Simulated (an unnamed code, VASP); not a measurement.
**MoSe2 in VASP and in the unnamed code**

```xyz
3
Lattice="3.4130 0.0000 0.0000 -1.7065 2.9557 0.0000 0.0000 0.0000 32.6833" Properties=species:S:1:pos:R:3 pbc="T T T"
Se    0.0000    1.9705   14.5793
Se    0.0000    1.9705   18.1033
Mo    0.0000    0.0000   16.3412
```

Alike in both runs: task single point; functional PBE; dispersion D3(BJ); k mesh 9 × 9 × 1; occupations gaussian, width 0.02 eV; no spin polarisation.

```csv
,VASP,unnamed code
version,VASP 6.6.1,unnamed code
potentials or method,"VASP PAW PBE potentials, release 64 (Se, Mo_sv), cutoff 400 eV","scalar-relativistic, plane waves, PAW"
valence electrons in the cell,26,46
```

The unnamed code gave:

| Property | Result |
| --- | --- |
| gap on the k mesh at the Fermi level (eV) | 1.32 |
| least direct gap on the mesh (eV) | 1.32 |
| rms of the force components (eV/Å) | 0.829 |

**Question.** Estimate VASP's values.

**Answer.** gap on the k mesh at the Fermi level (eV): 1.32; least direct gap on the mesh (eV): 1.32; rms of the force components (eV/Å): 0.817.

VASP's potentials hold 26 valence electrons a cell and the unnamed code's 46, so a difference there can come from the potentials and not from the codes. The unnamed code's warnings: structure snapped to symmetry.

Cost of the runs:

|  | VASP | unnamed code |
| --- | --- | --- |
| wall time | not given | 11 s |
| run on | 1 core | 2 threads |
| processor | Intel Xeon Platinum 8559C (Emerald Rapids) | Arm Neoverse N1 |
| launch command | `mpirun -np 1 vasp_std > vasp.out` | `dft run input.yaml --threads 2 --pin off --max-ram 6144MiB --backend cpu --events-out ev --progress --plain --runs-dir out` |

Each run was timed once on a host shared with other jobs, which can slow it. A time includes anything else that the run computed. The unnamed code was a development build.
